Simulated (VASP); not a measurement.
Set up this calculation in VASP 6.6.1, as the native input.

| Quantity | Value |
| --- | --- |
| Task | single point |
| Functional | LDA |
| Potentials or basis | VASP PAW LDA potentials, release 64 (Pt, Mn_pv) |
| Cutoff | 520 eV |
| k mesh | 11 × 11 × 4 |
| Occupations | fermi-dirac, width 0.05 eV |
| Spin | collinear spin, ferromagnetic start |
| Starting moments | [0.0, 0.0, 4.0] μB |
| Dipole correction | no |
| Further INCAR settings | ALGO = Fast; EDIFF = 1e-06; NBANDS = 28 |

The structure of MnPt2 lies in POSCAR:

```
MnPt2
1.0
    2.8773348343      0.0000000000      0.0000000000
   -1.4386674171      2.4918450617      0.0000000000
    0.0000000000      0.0000000000      6.5757668767
Pt Mn
2 1
Direct
    0.6666666667      0.3333333333      0.3162060000
    0.3333333333      0.6666666667      0.6837940000
    0.0000000000      0.0000000000      0.0000000000
```

The input as run:

INCAR

```
SYSTEM = MnPt2
  ALGO = Fast
  EDIFF = 1E-6
  ENCUT = 520
  GGA = CA
  ISIF = 2
  ISMEAR = -1
  ISPIN = 2
  LASPH = .TRUE.
  LCHARG = .FALSE.
  LMAXMIX = 4
  LORBIT = 11
  LREAL = .FALSE.
  LWAVE = .FALSE.
  MAGMOM = 0 0 4
  NBANDS = 28
  NELM = 150
  PREC = Accurate
  SIGMA = 0.05
```

KPOINTS

```
k-points
0
G
  11 11 4
  0 0 0
```

Potentials or basis: VASP PAW LDA potentials, release 64 (Pt, Mn_pv).

The run is started by

```bash
$ cat potpaw_LDA.64/Pt/POTCAR potpaw_LDA.64/Mn_pv/POTCAR > POTCAR
$ mpirun -np 1 vasp_std > vasp.out
```

Results of the run:

| Quantity | Value |
| --- | --- |
| Pressure | -18.6 GPa |
| Largest force | 0.132 eV/Å |
| Net moment | 4.28 μB per cell |
| Site moments | Pt +0.26; Mn +3.57 μB |
| Valence electrons inside the program's atomic spheres | Pt 9.18; Mn 11.55 |

Caveat: the cell stands under tension.

Wall time 68 s on 1 thread of Intel(R) Xeon(R) 6975P-C (Granite Rapids), with other jobs on the host, peak memory 0.24 GiB.
